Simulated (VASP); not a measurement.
# LaAgBr2 (P4/nmm) in VASP: settings compared

The runs below take LaAgBr2 through single point, with PBE, PBE+U.

Program: VASP 6.6.1. These are calculated values, not measurements. Logs are shortened: lines on timing, memory, paths and dates and some standing lists are left out, and cuts for length are marked.

### 1 The cell of the first run

It takes space group P4/nmm (No. 129, tetragonal). Conventional cell: a = 4.406 Å, b = 4.406 Å, c = 10.904 Å, α = 90.00°, β = 90.00°, γ = 90.00°. Within 4.2 Å of Ag (site symmetry -4m2) lie 4 Ag at 3.12 Å and 4 La at 3.38 Å and 4 Br at 4.15 Å. Within 4.5 Å of La (site symmetry 4mm) lie 8 Br at 3.26 to 3.63 Å and 4 Ag at 3.38 Å and 4 La at 4.41 Å. Within 3.9 Å of Br (site symmetry 4mm) lie 4 Br at 2.94 Å and 4 La at 3.26 Å. Br (site symmetry -4m2) has 8 Br at 2.94 to 3.12 Å and 4 La at 3.63 Å within 3.9 Å.

### 2 Single point, PBE

Input file INCAR:

```
SYSTEM = LaAgBr2
PREC     = Accurate       ! precision mode
ENCUT    = 500            ! plane-wave cutoff, eV
EDIFF    = 1E-6           ! SCF threshold, eV
ISMEAR   = 1              ! smearing method
SIGMA    = 0.039          ! smearing width, eV
LREAL    = .False.        ! projectors in reciprocal space
LASPH    = .True.         ! aspherical terms in the spheres
NELM     = 200            ! most SCF steps
ALGO     = Normal         ! electronic algorithm
ISIF     = 2              ! what is computed and relaxed
LWAVE    = .False.        ! write WAVECAR
LCHARG   = .True.         ! write CHGCAR
GGA      = PE             ! functional
LELF     = .True.         ! ELF
LVHAR    = .True.       
NBANDS   = 46             ! bands
GGA_COMPAT= .False.      
LMAXMIX  = 6              ! l up to which the mixer works
```

Input file KPOINTS:

```
Automatic mesh
0
Gamma
  4 4 2
  0 0 0
```

Input file POSCAR:

```
LaAgBr2
1.0
    4.4063220000      0.0000000000      0.0000000000
    0.0000000000      4.4063220000      0.0000000000
    0.0000000000      0.0000000000     10.9041060000
Ag La Br
2 2 4
Direct
    0.7500000000      0.2500000000      0.0000000000
    0.2500000000      0.7500000000      0.0000000000
    0.2500000000      0.2500000000      0.7651000000
    0.7500000000      0.7500000000      0.2349000000
    0.2500000000      0.2500000000      0.3220000000
    0.7500000000      0.7500000000      0.6780000000
    0.7500000000      0.2500000000      0.5000000000
    0.2500000000      0.7500000000      0.5000000000
```

Potentials or basis: VASP PAW PBE potentials, release 64 (Ag, La, Br).

On the command line:

```sh
cat potpaw_PBE.64/Ag/POTCAR potpaw_PBE.64/La/POTCAR potpaw_PBE.64/Br/POTCAR > POTCAR
mpirun -np 1 vasp_std > vasp.out
```

OUTCAR:

```text
SYSTEM = LaAgBr2
   PREC = Accurate
   ENCUT = 500
   EDIFF = 1E-6
   ISMEAR = 1
   LREAL = .False.
   LASPH = .True.
   NELM = 200
   ISIF = 2
   GGA = PE

 ion  position               nearest neighbor table
   1  0.750  0.250  0.000-   2 3.12   2 3.12   2 3.12   2 3.12   4 3.38   4 3.38   3 3.38   3 3.38

   2  0.250  0.750  0.000-   1 3.12   1 3.12   1 3.12   1 3.12   3 3.38   4 3.38   4 3.38   3 3.38

   3  0.250  0.250  0.765-   1 3.38   2 3.38   2 3.38   1 3.38
   4  0.750  0.750  0.235-   1 3.38   2 3.38   1 3.38   2 3.38
   5  0.250  0.250  0.322-
   6  0.750  0.750  0.678-
   7  0.750  0.250  0.500-
   8  0.250  0.750  0.500-

  LATTYP: Found a simple tetragonal cell.
 ALAT       =     4.4063220000
 C/A-ratio  =     2.4746502866

  Lattice vectors:

 A1 = (   4.4063220000,   0.0000000000,   0.0000000000)
 A2 = (   0.0000000000,   4.4063220000,   0.0000000000)
 A3 = (   0.0000000000,   0.0000000000,  10.9041060000)

Analysis of symmetry for initial positions (statically):
=====================================================================
 Subroutine PRICEL returns:
 Original cell was already a primitive cell.

 Routine SETGRP: Setting up the symmetry group for a
 simple tetragonal supercell.

 Subroutine GETGRP returns: Found 16 space group operations
 (whereof  4 operations were pure point group operations)
 out of a pool of 16 trial point group operations.

The static configuration has the point symmetry C_2h.
 The point group associated with its full space group is D_4h.

Analysis of symmetry for dynamics (positions and initial velocities):
=====================================================================
 Subroutine PRICEL returns:
 Original cell was already a primitive cell.

 Routine SETGRP: Setting up the symmetry group for a
 simple tetragonal supercell.

 Subroutine GETGRP returns: Found 16 space group operations
 (whereof  4 operations were pure point group operations)
 out of a pool of 16 trial point group operations.

The dynamic configuration has the point symmetry C_2h.
 The point group associated with its full space group is D_4h.

 Subroutine INISYM returns: Found 16 space group operations
 (whereof  4 operations are pure point group operations),
 and found     1 'primitive' translations

----------------------------------------------------------------------------------------

                                     Primitive cell

[... 94 lines left out ...]
   NFREE  =      0    steps in history (QN), initial steepest desc. (CG)
   ISIF   =      2    stress and relaxation
   ISYM   =      2    0-nonsym 1-usesym 2-fastsym
   POTIM  = 0.5000    time-step for ionic-motion
   TEBEG  =    0.0;   TEEND  =   0.0 temperature during run
   PSTRESS=    0.0 pullay stress
   NELECT =      72.0000    total number of electrons
   NUPDOWN=      -1.0000    fix difference up-down
   EMIN   =  10.00;   EMAX   =-10.00  energy-range for DOS
   EFERMI =   0.00;   METHOD = LEGACY
   ISMEAR =     1;   SIGMA  =   0.04  broadening in eV -4-tet -1-fermi 0-gaus
   EFERMI_NEDOS =   21; number of points for ismear=-14 and -15
   IALGO  =     38    algorithm
   IMIX   =      4    mixing-type and parameters
     AMIX     =   0.40;   BMIX     =  1.00
     AMIX_MAG =   1.60;   BMIX_MAG =  1.00
  volume/ion in A,a.u.               =      26.46       178.59
  Fermi-wavevector in a.u.,A,eV,Ry     =   1.142716  2.159419 17.766473  1.305799
  Thomas-Fermi vector in A             =   2.279413
   LORBIT       =      0    0 simple, 1 ext, 2 COOP (PROOUT), +10 PAW based schemes
   GGA     = PE    functional components
   LHFCALC =     F    Hartree Fock is set to
   AEXX    =    0.0000 exact exchange contribution
   IVDW    =     0    specifies the selected vdW correction
   LEPSILON=     F    determine dielectric tensor
   LRPA    =     F    only Hartree local field effects (RPA)
 non-spin polarized calculation
 Methfessel and Paxton  Order N= 1 SIGMA  =   0.04
  energy-cutoff  :      500.00
  volume of cell :      211.71
 maximum number of plane-waves:      5440
   NGX = 17   NGY = 17   NGZ = 39

 number of electron      72.0000034 magnetization

 Free energy of the ion-electron system (eV)
  ---------------------------------------------------
  ext. energy  EPLUGINS =         0.00000000
  ---------------------------------------------------
  free energy    TOTEN  =       -25.97649532 eV

  energy without entropy =      -25.97625545  energy(sigma->0) =      -25.97641536

 E-fermi :   6.1791     XC(G=0):  -9.8254

 val. band max:        6.1451870144   @ k =   0.0000   0.0000   0.0000
 cond. band min:       6.1938907369   @ k =   0.2500   0.0000   0.0000
 fundamental gap:      0.0487037225
 Fermi energy:         6.1791355950

 k-point     1 :       0.0000    0.0000    0.0000
  band No.  band energies     occupation
      1     -27.7704      2.00000
      2     -27.7699      2.00000
      3     -11.6195      2.00000
      4     -11.4463      2.00000
      5     -11.3548      2.00000
      6     -11.3548      2.00000
[... 577 lines left out ...]
     45       7.0625      0.00000
     46       7.0675      0.00000

------------------------ aborting loop because EDIFF is reached ----------------------------------------

  FORCE on cell =-STRESS in cart. coord.  units (eV):
  Direction    XX          YY          ZZ          XY          YZ          ZX
  --------------------------------------------------------------------------------------
  -------------------------------------------------------------------------------------
  Total        6.3767371      6.3767371     -0.3036143      0.0000000      0.0000000     -0.0000000
  in kB       48.2576944     48.2576944     -2.2976842      0.0000000      0.0000000     -0.0000000
  external PRESSURE =      31.4059015 kB  Pullay stress =       0.0000000 kB

 VOLUME and BASIS-vectors are now :
 -----------------------------------------------------------------------------
  energy-cutoff  :      500.00
  volume of cell :      211.71
      direct lattice vectors                 reciprocal lattice vectors
     4.406322000  0.000000000  0.000000000     0.226946646  0.000000000  0.000000000
     0.000000000  4.406322000  0.000000000     0.000000000  0.226946646  0.000000000
     0.000000000  0.000000000 10.904106000     0.000000000  0.000000000  0.091708573

 POSITION                                       TOTAL-FORCE (eV/Angst)
 -----------------------------------------------------------------------------------
      3.30474      1.10158      0.00000        -0.000000     -0.000000      0.000000
      1.10158      3.30474      0.00000         0.000000     -0.000000     -0.000000
      1.10158      1.10158      8.34273        -0.000000     -0.000000     -1.332866
      3.30474      3.30474      2.56137         0.000000      0.000000      1.332866
      1.10158      1.10158      3.51112        -0.000000     -0.000000     -3.567063
      3.30474      3.30474      7.39298        -0.000000     -0.000000      3.567063
      3.30474      1.10158      5.45205         0.000000      0.000000      0.000000
      1.10158      3.30474      5.45205        -0.000000      0.000000     -0.000000
 -----------------------------------------------------------------------------------
    total drift:                                0.000000     -0.000000     -0.000000

  FREE ENERGIE OF THE ION-ELECTRON SYSTEM (eV)
  ---------------------------------------------------
  free  energy   TOTEN  =       -25.9764953163 eV

  energy  without entropy=      -25.9762554481  energy(sigma->0) =      -25.97641536
```

It took 3.6 min on 1 thread of Intel Xeon (Emerald Rapids), shared host; peak memory 0.35 GiB.

Results:

| Item | Value |
| --- | --- |
| Free energy | -25.9765 eV |
| Pressure | 3.1 GPa |
| Largest force | 3.567 eV/Å |
| Band gap on the k mesh | zero (bands 36 and 37 overlap by 0.07 eV) |

Forces on the atoms (eV/Å):
```
Ag   0.000  0.000  0.000
Ag   0.000  0.000  0.000
La   0.000  0.000 -1.333
La   0.000  0.000  1.333
Br   0.000  0.000 -3.567
Br   0.000  0.000  3.567
Br   0.000  0.000  0.000
Br   0.000  0.000  0.000
```

Stress tensor (GPa, compression positive):
```
 4.83  0.00  0.00
 0.00  4.83  0.00
 0.00  0.00 -0.23
```

Caveat: the stress differs along the axes, from -0 to 5 GPa; spin-orbit coupling is left out, which moves the levels of the heavy elements; forces of over 1 eV/Å act on the atoms, so gaps and moduli don't describe the material at rest.

### 3 Single point, PBE+U

Input file INCAR:

```
ALGO = Normal ; EDIFF = 1E-6
ENCUT = 500 ; GGA = PE
GGA_COMPAT = False ; ISIF = 2
ISMEAR = 1 ; LASPH = True
LCHARG = False ; LDAU = True
LDAUJ = 0 0 0 ; LDAUL = -1 3 -1
LDAUPRINT = 1 ; LDAUTYPE = 2
LDAUU = 0 3 0 ; LMAXMIX = 6
LREAL = False ; LWAVE = False
NBANDS = 46 ; NELM = 200
PREC = Accurate ; SIGMA = 0.039
```

Input file KPOINTS:

```
k-points
0
Gamma
  4 4 2
```

POSCAR is that of step 2.

Potentials or basis: VASP PAW PBE potentials, release 64 (Ag, La, Br).

On the command line:

```sh
cat potpaw_PBE.64/Ag/POTCAR potpaw_PBE.64/La/POTCAR potpaw_PBE.64/Br/POTCAR > POTCAR
mpirun -np 1 vasp_std > vasp.out
```

It took 2.8 min on 1 thread of Intel Xeon (Emerald Rapids), shared host; peak memory 0.34 GiB.

Results (log left out):

| Item | Value |
| --- | --- |
| Free energy | -25.6380 eV |
| Pressure | 3.3 GPa |
| Largest force | 3.525 eV/Å |
| Band gap on the k mesh | zero (bands 36 and 37 overlap by 0.11 eV) |

Forces in eV/Å, atoms in the order of the input:
```
Ag   0.000  0.000  0.000
Ag   0.000  0.000  0.000
La   0.000  0.000 -1.296
La   0.000  0.000  1.296
Br   0.000  0.000 -3.525
Br   0.000  0.000  3.525
Br   0.000  0.000  0.000
Br   0.000  0.000  0.000
```

Stress tensor (GPa, compression positive):
```
 5.07  0.00  0.00
 0.00  5.07  0.00
 0.00  0.00 -0.10
```

Levels at points of the mesh, in eV from the Fermi level:
| k point | band 34 | band 35 | band 36 | band 37 | band 38 | band 39 |
| --- | --- | --- | --- | --- | --- | --- |
| (0.00, 0.00, 0.00) | -0.51 | -0.46 | -0.46 | -0.03 | 0.70 | 1.05 |
| (0.50, 0.00, 0.00) | -2.27 | -1.03 | -1.03 | 0.75 | 0.75 | 1.50 |
| (0.50, 0.50, 0.00) | -0.65 | 0.08 | 0.08 | 0.11 | 0.11 | 0.72 |
| (0.00, 0.00, 0.50) | -0.76 | -0.48 | -0.48 | 0.17 | 0.32 | 1.06 |
| (0.50, 0.00, 0.50) | -2.15 | -1.14 | -1.14 | 0.55 | 0.55 | 1.59 |
| (0.50, 0.50, 0.50) | -0.45 | -0.24 | -0.24 | 0.11 | 0.11 | 0.47 |

Eigenvalues of the final occupation matrices:
```csv
site,spin,trace,eigenvalues
site 3 f,1,0.04,0.00 0.00 0.00 0.00 0.01 0.01 0.01
site 3 f,2,0.04,0.00 0.00 0.00 0.00 0.01 0.01 0.01
site 4 f,1,0.04,0.00 0.00 0.00 0.00 0.01 0.01 0.01
site 4 f,2,0.04,0.00 0.00 0.00 0.00 0.01 0.01 0.01
```

Caveat: the stress differs along the axes, from -0 to 5 GPa; spin-orbit coupling is left out, which moves the levels of the heavy elements; U without spin polarisation on a metal has little footing; forces of over 1 eV/Å act on the atoms, so gaps and moduli don't describe the material at rest.

The gap in the log of VASP goes by the Fermi energy; the results here count the filled bands.